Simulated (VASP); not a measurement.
A run of VASP 6.6.1 is set up as follows.

Contents of INCAR:

```
SYSTEM = AcSiOs
  PREC = Accurate
  ENCUT = 520
  EDIFF = 1E-6
  ISMEAR = 0
  SIGMA = 0.05
  LREAL = .False.
  LASPH = .True.
  NELM = 100
  ALGO = Normal
  ISIF = 2
  LWAVE = .False.
  LCHARG = .True.
  GGA = PS
  LELF = .True.
  LVHAR = .True.
  NBANDS = 18
```

File KPOINTS:

```
regular mesh
0
Gamma
  8 8 8
  0 0 0
```

The input POSCAR:

```
AcSiOs
1.0
    4.1520664460      0.0000000000      0.0000000000
   -2.0760332230      3.5957950204      0.0000000000
    0.0000000000      0.0000000000      4.6487644413
Ac Os Si
1 1 1
Direct
    0.0000000000      0.0000000000      0.0000000000
    0.6666666667      0.3333333333      0.5000000000
    0.3333333333      0.6666666667      0.5000000000
```

Potentials or basis: VASP PAW PBE potentials, release 64 (Ac, Os, Si).

Launch:

```console
$ cat potpaw_PBE.64/Ac/POTCAR potpaw_PBE.64/Os/POTCAR potpaw_PBE.64/Si/POTCAR > POTCAR
$ mpirun -np 1 vasp_std > vasp.out
```

(1) Estimate the band gap on the k mesh.

(2) Estimate the pressure.

## Answers

(1) zero (an odd number of electrons rules out a gap without spin polarisation).

(2) -1.9 GPa.

Caveat: the PAW data sets were made with another functional, which shifts forces and pressure a little; spin-orbit coupling is left out, which moves the levels of the heavy elements.

Time and hardware: the PBEsol single point behind this (3 atoms in its input) took 56 s of wall time on one MPI rank of Intel Xeon Platinum 8375C (Ice Lake). The host was shared with other jobs, which can slow a run.
